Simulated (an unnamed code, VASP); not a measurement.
**One calculation of Os, two programs**

INCAR

```
SYSTEM = Os
PREC = Accurate ; ENCUT = 600
EDIFF = 1E-6 ; ISMEAR = 0
SIGMA = 0.05 ; LREAL = .FALSE.
LASPH = .TRUE. ; NELM = 100
ALGO = Normal ; ISIF = 3
LWAVE = .FALSE. ; LCHARG = .FALSE.
GGA = PS ; IBRION = 2
NSW = 80 ; EDIFFG = -0.01
```

KPOINTS

```
regular mesh
0
G
  18 18 10
  0 0 0
```

POSCAR

```
Os
1.0
    2.7400000000      0.0000000000      0.0000000000
   -1.3700000000      2.3729096064      0.0000000000
    0.0000000000      0.0000000000      4.3264600000
Os
2
Direct
    0.3333333333      0.6666666667      0.7500000000
    0.6666666667      0.3333333333      0.2500000000
```

Input for the unnamed code:

```yaml
crystal:
  lattice:
    - [2.74, 0.0, 0.0]
    - [-1.37, 2.3729096064, 0.0]
    - [0.0, 0.0, 4.32646]
  atoms:
    - { symbol: Os, position: [0.3333333333, 0.6666666667, 0.75] }
    - { symbol: Os, position: [0.6666666667, 0.3333333333, 0.25] }
basis:
  ecutwfc: 420
  ecutrho_ratio: 4
kpoints:
  mp_grid: { grid: [18, 18, 10] }
hamiltonian:
  xc: pbesol
scf:
  occupations: { method: gaussian, width: 0.05 }
output:
  forces: true
  stress: true
  eigenvalues: true
relax:
  f_tol: 0.01
  max_steps: 60
  cell: { stress_tol: 0.15 }
```

Alike in both runs: task relaxation of cell and atoms; functional PBEsol; k mesh 18 × 18 × 10; occupations gaussian, width 0.05 eV; no spin polarisation.

|  | VASP | unnamed code |
| --- | --- | --- |
| version | VASP 6.6.1 | unnamed code |
| potentials or method | VASP PAW PBE potentials, release 64 (Os) | scalar-relativistic, plane waves, PAW |
| plane-wave cutoff (eV) | 600 | 420 |
| valence electrons in the cell | 16 | 32 |

```tsv
	VASP	unnamed code	unnamed code less VASP
relaxed volume (Å³/atom)	13.91	13.89	-0.018
relaxed length of the cell vector where the two differ most in proportion (Å)	2.728	2.727	-0.0013
```

VASP's potentials were made for PBE, not for PBEsol. VASP's potentials hold 16 valence electrons a cell and the unnamed code's 32, so a difference there can come from the potentials and not from the codes.

Neither program's run includes spin-orbit coupling.
